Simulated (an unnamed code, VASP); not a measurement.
**Fe: VASP beside the unnamed code**

The input INCAR:

```
PREC = Accurate
ENCUT = 600
EDIFF = 1E-7
ISMEAR = 0
SIGMA = 0.1
LREAL = False
LASPH = True
NELM = 120
ALGO = Normal
ISIF = 3
LWAVE = False
LCHARG = False
GGA = PE
IBRION = 2
NSW = 100
EDIFFG = -0.01
GGA_COMPAT = False
NELMIN = 4
```

The input KPOINTS:

```
regular mesh
0
Gamma
  27 27 14
```

POSCAR

```
Fe
1.0
    2.4615054848      0.0000000000      0.0000000000
   -1.2307527424      2.1317262814      0.0000000000
    0.0000000000      0.0000000000      3.8836968631
Fe
2
Direct
    0.3333333333      0.6666666667      0.2500000000
    0.6666666667      0.3333333333      0.7500000000
```

Input for the unnamed code:

```yaml
crystal:
  lattice:
    - [2.4615054848, 0.0, 0.0]
    - [-1.2307527424, 2.1317262814, 0.0]
    - [0.0, 0.0, 3.8836968631]
  atoms:
    - { symbol: Fe, position: [0.3333333333, 0.6666666667, 0.25] }
    - { symbol: Fe, position: [0.6666666667, 0.3333333333, 0.75] }
basis:
  ecutwfc: 420
kpoints:
  mp_grid: { grid: [27, 27, 14] }
hamiltonian:
  xc: pbe
scf:
  occupations: { method: gaussian, width: 0.1 }
output:
  forces: true
  stress: true
  eigenvalues: true
relax:
  adjacent_minimum: "off"
  f_tol: 0.01
  max_steps: 80
  cell: { stress_tol: 0.05 }
```

Alike in both runs: task relaxation of cell and atoms; functional PBE; k mesh 27 × 27 × 14; occupations gaussian, width 0.1 eV; no spin polarisation.

|  | VASP | unnamed code |
| --- | --- | --- |
| version | VASP 6.6.1 | unnamed code |
| potentials or method | VASP PAW PBE potentials, release 64 (Fe) | scalar-relativistic, plane waves, PAW |
| plane-wave cutoff (eV) | 600 | 420 |
| valence electrons in the cell | 16 | 32 |

VASP gave:

```
gap on the k mesh at the Fermi level, each at its own relaxed structure (eV)  : none
relaxed volume (Å³/atom)                                                      : 10.17
relaxed length of the cell vector where the two differ most in proportion (Å) : 3.886
```

Task: What did the unnamed code give for the same quantities?

Result: gap on the k mesh at the Fermi level, each at its own relaxed structure (eV): none; relaxed volume (Å³/atom): 10.20; relaxed length of the cell vector where the two differ most in proportion (Å): 3.890.

A gap of «none» marks a metal or a gap that the smearing closes. VASP's potentials hold 16 valence electrons a cell and the unnamed code's 32, so a difference there can come from the potentials and not from the codes.
